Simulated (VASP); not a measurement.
Here is a VASP 6.6.1 calculation.

The input INCAR:

```
SYSTEM = CoSn
PREC     = Accurate       ! precision mode
ENCUT    = 520            ! plane-wave cutoff, eV
EDIFF    = 1E-6           ! SCF threshold, eV
ISMEAR   = 0              ! smearing method
SIGMA    = 0.1            ! smearing width, eV
LREAL    = .FALSE.        ! projectors in reciprocal space
LASPH    = .TRUE.         ! aspherical terms in the spheres
NELM     = 80             ! most SCF steps
ALGO     = Fast           ! electronic algorithm
ISIF     = 2              ! what is computed and relaxed
LWAVE    = .FALSE.        ! write WAVECAR
LCHARG   = .FALSE.        ! write CHGCAR
GGA      = PE             ! functional
NBANDS   = 44             ! bands
```

File KPOINTS:

```
regular mesh
0
G
  9 9 8
  0 0 0
```

The input POSCAR:

```
CoSn
1.0
    5.1884862293      0.0000000000      0.0000000000
   -2.5942431146      4.4933608818      0.0000000000
    0.0000000000      0.0000000000      4.1438881657
Co Sn
3 3
Direct
    0.0000000000      0.5000000000      0.0000000000
    0.5000000000      0.5000000000      0.0000000000
    0.5000000000      0.0000000000      0.0000000000
    0.6666666667      0.3333333333      0.5000000000
    0.3333333333      0.6666666667      0.5000000000
    0.0000000000      0.0000000000      0.0000000000
```

Potentials or basis: VASP PAW PBE potentials, release 64 (Co, Sn_d).

Launch:

```sh
$ cat potpaw_PBE.64/Co/POTCAR potpaw_PBE.64/Sn_d/POTCAR > POTCAR
$ mpirun -np 1 vasp_std > vasp.out
```

Problem. Predict the pressure.

Solution. 9.0 GPa.

Problem. What does it give for the band gap on the k mesh?

Solution. Zero (an odd number of electrons rules out a gap without spin polarisation).

Caveat: the cell stands under pressure; spin-orbit coupling is left out, which moves the levels of the heavy elements; the run has no spin polarisation. Spin polarisation is off, so any magnetic state and its effect on volume and gap are missing.

The PBE single point behind this (6 atoms in its input) needed 2.5 min on one MPI rank of Intel Xeon 6975P-C (Granite Rapids). The host was shared with other jobs.
